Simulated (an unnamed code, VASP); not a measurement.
## One calculation of SnH, two programs

INCAR

```
  PREC = Accurate
  ENCUT = 600
  EDIFF = 1E-6
  ISMEAR = 0
  SIGMA = 0.1
  LREAL = False
  LASPH = True
  NELM = 100
  ALGO = Normal
  ISIF = 3
  LWAVE = False
  LCHARG = False
  GGA = PE
  IBRION = 2
  NSW = 90
  EDIFFG = -0.04
```

The input KPOINTS:

```
regular mesh
0
Gamma
  6 6 4
```

Contents of POSCAR:

```
SnH
1.0
    3.7180862901      0.0000000000      0.0000000000
    0.0000000000      3.7180862901      0.0000000000
    0.0000000000      0.0000000000      4.7726754628
Sn H
2 2
Direct
    0.0000000000      0.5000000000      0.2740550578
    0.5000000000      0.0000000000      0.7259449422
    0.0000000000      0.0000000000      0.0000000000
    0.5000000000      0.5000000000      0.0000000000
```

Input for the unnamed code:

```yaml
crystal:
  lattice:
    - [3.7180862901, 0.0, 0.0]
    - [0.0, 3.7180862901, 0.0]
    - [0.0, 0.0, 4.7726754628]
  atoms:
    - { symbol: Sn, position: [0.0, 0.5, 0.2740550578] }
    - { symbol: Sn, position: [0.5, 0.0, 0.7259449422] }
    - { symbol: H, position: [0.0, 0.0, 0.0] }
    - { symbol: H, position: [0.5, 0.5, 0.0] }
basis:
  ecutwfc: 420
kpoints:
  mp_grid: { grid: [6, 6, 4] }
hamiltonian:
  xc: pbe
scf:
  occupations: { method: gaussian, width: 0.1 }
  lower_state_search: "off"
output:
  forces: true
  stress: true
  eigenvalues: true
relax:
  adjacent_minimum: "off"
  f_tol: 0.04
  max_steps: 70
  cell: { stress_tol: 0.4 }
```

Alike in both runs: task relaxation of cell and atoms; functional PBE; k mesh 6 × 6 × 4; occupations gaussian, width 0.1 eV; no spin polarisation.

|  | VASP | unnamed code |
| --- | --- | --- |
| version | VASP 6.6.1 | unnamed code |
| potentials or method | VASP PAW PBE potentials, release 64 (Sn_d, H) | scalar-relativistic, plane waves, PAW |
| plane-wave cutoff (eV) | 600 | 420 |
| valence electrons in the cell | 30 | 30 |

The unnamed code gave:

```
gap on the k mesh at the Fermi level, each at its own relaxed structure (eV)  : none
relaxed volume (Å³/atom)                                                      : 16.23
relaxed length of the cell vector where the two differ most in proportion (Å) : 3.565
```

Problem. Estimate VASP's values.

Solution. gap on the k mesh at the Fermi level, each at its own relaxed structure (eV): none; relaxed volume (Å³/atom): 16.13; relaxed length of the cell vector where the two differ most in proportion (Å): 3.555.

A gap of «none» marks a metal or a gap that the smearing closes.

Time and hardware:

- unnamed code: 9.7 s of wall time on 1 thread of an Intel Xeon 6975P-C (Granite Rapids), started by `dft run input.yaml --threads 1 --pin off --max-ram 2560MiB --backend cpu --events-out ev --progress --plain --runs-dir out`.

Each run was timed once on a shared host, so it is rough. The unnamed code's time covers its whole relaxation, of 8 steps. The unnamed code was a development build. These times show the scale of the cost.
